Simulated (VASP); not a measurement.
# Fe (P6_3/mmc) in VASP: a series of runs, part 3 of 3

VASP 6.6.1.

## Step 6: Electric field gradients, PBEsol (zz strain of -3 %)

INCAR

```
SYSTEM = Fe
  ALGO = Normal
  EDIFF = 1E-8
  ENCUT = 520
  GGA = PS
  ISIF = 2
  ISMEAR = -1
  LASPH = .True.
  LCHARG = .False.
  LEFG = .True.
  LREAL = .False.
  LWAVE = .False.
  NBANDS = 15
  NELM = 60
  PREC = Accurate
  SIGMA = 0.08
```

KPOINTS

```
k-points
0
Gamma
  17 17 10
  0 0 0
```

POSCAR

```
Fe
1.0
    2.4341575853      0.0000000000      0.0000000000
   -1.2170787927      2.1080423057      0.0000000000
    0.0000000000      0.0000000000      3.7266764359
Fe
2
Direct
    0.3333333333      0.6666666667      0.2500000000
    0.6666666667      0.3333333333      0.7500000000
```

Potentials or basis: VASP PAW PBE potentials, release 64 (Fe).

Command:

```console
$ cat potpaw_PBE.64/Fe/POTCAR > POTCAR
$ mpirun -np 1 vasp_std > vasp.out
```

OUTCAR:

```text
SYSTEM = Fe
   EDIFF = 1E-8
   ENCUT = 520
   GGA = PS
   ISIF = 2
   ISMEAR = -1
   LASPH = .True.
   LREAL = .False.
   NELM = 60
   PREC = Accurate

 ion  position               nearest neighbor table
   1  0.333  0.667  0.250-   2 2.33   2 2.33   2 2.33   2 2.33   2 2.33   2 2.33
   2  0.667  0.333  0.750-   1 2.33   1 2.33   1 2.33   1 2.33   1 2.33   1 2.33

  LATTYP: Found a hexagonal cell.
 ALAT       =     2.4341575853
 C/A-ratio  =     1.5309922654

  Lattice vectors:

 A1 = (   2.4341575853,   0.0000000000,   0.0000000000)
 A2 = (  -1.2170787927,   2.1080423057,   0.0000000000)
 A3 = (   0.0000000000,   0.0000000000,   3.7266764359)

Analysis of symmetry for initial positions (statically):
=====================================================================
 Subroutine PRICEL returns:
 Original cell was already a primitive cell.

 Routine SETGRP: Setting up the symmetry group for a
 hexagonal supercell.

 Subroutine GETGRP returns: Found 24 space group operations
 (whereof 12 operations were pure point group operations)
 out of a pool of 24 trial point group operations.

The static configuration has the point symmetry D_3d.
 The point group associated with its full space group is D_6h.

Analysis of symmetry for dynamics (positions and initial velocities):
=====================================================================
 Subroutine PRICEL returns:
 Original cell was already a primitive cell.

 Routine SETGRP: Setting up the symmetry group for a
 hexagonal supercell.

 Subroutine GETGRP returns: Found 24 space group operations
 (whereof 12 operations were pure point group operations)
 out of a pool of 24 trial point group operations.

The dynamic configuration has the point symmetry D_3d.
 The point group associated with its full space group is D_6h.

 Subroutine INISYM returns: Found 24 space group operations
 (whereof 12 operations are pure point group operations),
 and found     1 'primitive' translations

----------------------------------------------------------------------------------------

                                     Primitive cell

  volume of cell :      19.1227

  direct lattice vectors                    reciprocal lattice vectors
     2.434157585  0.000000000  0.000000000     0.410819746  0.237186891  0.000000000
    -1.217078793  2.108042306  0.000000000     0.000000000  0.474373781  0.000000000
     0.000000000  0.000000000  3.726676436     0.000000000  0.000000000  0.268335611

  length of vectors
     2.434157585  2.434157585  3.726676436     0.474373781  0.474373781  0.268335611

  position of ions in fractional coordinates (direct lattice)
     0.333333333  0.666666667  0.250000000
     0.666666667  0.333333333  0.750000000

  ion indices of the primitive-cell ions
   primitive index   ion index
                 1           1
                 2           2

----------------------------------------------------------------------------------------

 KPOINTS: k-points

[... 80 lines left out ...]
   EMIN   =  10.00;   EMAX   =-10.00  energy-range for DOS
   EFERMI =   0.00;   METHOD = LEGACY
   ISMEAR =    -1;   SIGMA  =   0.08  broadening in eV -4-tet -1-fermi 0-gaus
   EFERMI_NEDOS =   21; number of points for ismear=-14 and -15
   IALGO  =     38    algorithm
   IMIX   =      4    mixing-type and parameters
     AMIX     =   0.40;   BMIX     =  1.00
     AMIX_MAG =   1.60;   BMIX_MAG =  1.00
  volume/ion in A,a.u.               =       9.56        64.52
  Fermi-wavevector in a.u.,A,eV,Ry     =   1.542641  2.915169 32.378354  2.379742
  Thomas-Fermi vector in A             =   2.648417
   LORBIT       =      0    0 simple, 1 ext, 2 COOP (PROOUT), +10 PAW based schemes
   GGA     = PS    functional components
   LHFCALC =     F    Hartree Fock is set to
   AEXX    =    0.0000 exact exchange contribution
   IVDW    =     0    specifies the selected vdW correction
   LEPSILON=     F    determine dielectric tensor
   LRPA    =     F    only Hartree local field effects (RPA)
 non-spin polarized calculation
  energy-cutoff  :      520.00
  volume of cell :       19.12
 maximum number of plane-waves:       531
 NGX is ok and might be reduce to    18

 number of electron      16.0000018 magnetization

 Free energy of the ion-electron system (eV)
  ---------------------------------------------------
  ext. energy  EPLUGINS =         0.00000000
  ---------------------------------------------------
  free energy    TOTEN  =       -17.86078097 eV

  energy without entropy =      -17.81042090  energy(sigma->0) =      -17.83560094

 E-fermi :   7.4996     XC(G=0): -14.3269

 val. band max:        7.4915247470   @ k =   0.3529   0.2941   0.3000
 cond. band min:       7.5094343406   @ k =   0.3529   0.0588   0.3000
 fundamental gap:      0.0179095936
 Fermi energy:         7.4996153017

 k-point     1 :       0.0000    0.0000    0.0000
  band No.  band energies     occupation
      1      -1.8383      2.00000
      2       2.1255      2.00000
      3       5.6395      2.00000
      4       5.6395      2.00000
      5       6.0350      2.00000
      6       6.2161      2.00000
      7       6.2161      2.00000
      8       6.3975      2.00000
      9       6.3975      2.00000
     10       8.2862      0.00011
     11       8.2862      0.00011
     12       8.4782      0.00001
     13      17.3942      0.00000
     14      29.4644      0.00000
[... 401 lines left out ...]
      2       3.3990      2.00000
      3       3.8872      2.00000
      4       3.9961      2.00000
      5       5.3443      2.00000
      6       5.9529      2.00000
      7       6.2541      2.00000
      8       7.1256      1.98152
      9       7.5401      0.75246
     10       8.1360      0.00070
     11       8.5998      0.00000
     12      15.5228      0.00000
     13      17.6636      0.00000
     14      21.1661      0.00000
     15      22.0505      0.00000

 [... further k-points ...]
[... 5 lines left out ...]
  --------------------------------------------------------------------------------------
  -------------------------------------------------------------------------------------
  Total        0.4382569      0.4382569      2.4579488     -0.0000000      0.0000000      0.0000000
  in kB       36.7188950     36.7188950    205.9366832     -0.0000000      0.0000000      0.0000000
  external PRESSURE =      93.1248244 kB  Pullay stress =       0.0000000 kB

 VOLUME and BASIS-vectors are now :
 -----------------------------------------------------------------------------
  energy-cutoff  :      520.00
  volume of cell :       19.12
      direct lattice vectors                 reciprocal lattice vectors
     2.434157585  0.000000000  0.000000000     0.410819746  0.237186891  0.000000000
    -1.217078793  2.108042306  0.000000000     0.000000000  0.474373781  0.000000000
     0.000000000  0.000000000  3.726676436     0.000000000  0.000000000  0.268335611

 POSITION                                       TOTAL-FORCE (eV/Angst)
 -----------------------------------------------------------------------------------
     -0.00000      1.40536      0.93167        -0.000000     -0.000000      0.000000
      1.21708      0.70268      2.79501         0.000000      0.000000      0.000000
 -----------------------------------------------------------------------------------
    total drift:                                0.000000     -0.000000     -0.000000

  FREE ENERGIE OF THE ION-ELECTRON SYSTEM (eV)
  ---------------------------------------------------
  free  energy   TOTEN  =       -17.8607809742 eV

  energy  without entropy=      -17.8104209006  energy(sigma->0) =      -17.83560094

 Electric field gradients (V/A^2)
---------------------------------------------------------------------
 ion       V_xx      V_yy      V_zz      V_xy      V_xz      V_yz
---------------------------------------------------------------------
   1       8.129     8.129   -16.258     0.000     0.000    -0.000
   2       8.129     8.129   -16.258     0.000    -0.000     0.000
---------------------------------------------------------------------

 Electric field gradients after diagonalization (V/A^2)
 (convention: |V_zz| > |V_xx| > |V_yy|)
----------------------------------------------------------------------
 ion       V_xx      V_yy      V_zz     asymmetry (V_yy - V_xx)/ V_zz
----------------------------------------------------------------------
   1       8.129     8.129   -16.258       0.000
   2       8.129     8.129   -16.258       0.000
----------------------------------------------------------------------

           NMR quadrupolar parameters

 Cq : quadrupolar parameter    Cq=e*Q*V_zz/h
 eta: asymmetry parameters     (V_yy - V_xx)/ V_zz
 Q  : nuclear electric quadrupole moment in mb (millibarn)
----------------------------------------------------------------------
 ion       Cq(MHz)       eta       Q (mb)
----------------------------------------------------------------------
   1      -0.039       0.000       1.000
   2      -0.039       0.000       1.000
----------------------------------------------------------------------
```

Run time: 49 s. Hardware: 1 thread of Intel Xeon 6975P-C, shared host; peak memory 0.16 GiB.

What came out:

* Free energy: -17.8608 eV
* Pressure: 9.3 GPa
* Band gap on the k mesh: zero (band 8 reaches 8.32 eV, above the bottom of band 9 at 6.34 eV)

Stress tensor (GPa, compression positive):
```
 3.67  0.00  0.00
 0.00  3.67  0.00
 0.00  0.00 20.59
```

Electric field gradients, principal values (V/Å²):
```csv
atom,least,middle,greatest (by size)
1 Fe,8.129,8.129,-16.258
2 Fe,8.129,8.129,-16.258
```

Caveat: the cell differs from its parent crystal (zz strain of -3 %); without QUAD_EFG the Cq values of the log hold for a quadrupole moment of 1 mb, not for the nuclei; the PAW data sets were made with another functional, which shifts forces and pressure a little; the run has no spin polarisation. Spin polarisation is off, so any magnetic state and its effect on volume and gap are missing.

## Step 7: Summary

```csv
task,cell,k mesh for the DOS,occupations for the DOS,gap on the mesh (eV),pressure (GPa)
density of states,"a = 2.434, b = 2.434, c = 3.842 Å, angles 90.0, 90.0, 120.0°, 2 atoms",26 × 26 × 15,tetrahedron,-,-
electric field gradients,"a = 2.401, b = 2.401, c = 3.790 Å, angles 90.0, 90.0, 120.0°, 2 atoms",-,-,none,12.5
electric field gradients,"a = 2.434, b = 2.434, c = 3.727 Å, angles 90.0, 90.0, 120.0°, 2 atoms",-,-,none,9.3
```

Alike in all rows: level PBEsol; potentials or basis VASP PAW PBE potentials, release 64 (Fe); no spin polarisation; k mesh 17 × 17 × 10; cutoff (eV) 520; smearing fermi-dirac 0.08 eV.

Caveats: the PAW data sets were made with another functional, which shifts forces and pressure a little; the run has no spin polarisation.

Total energies depend on the potentials used, so only differences within one code and one set of settings carry meaning.
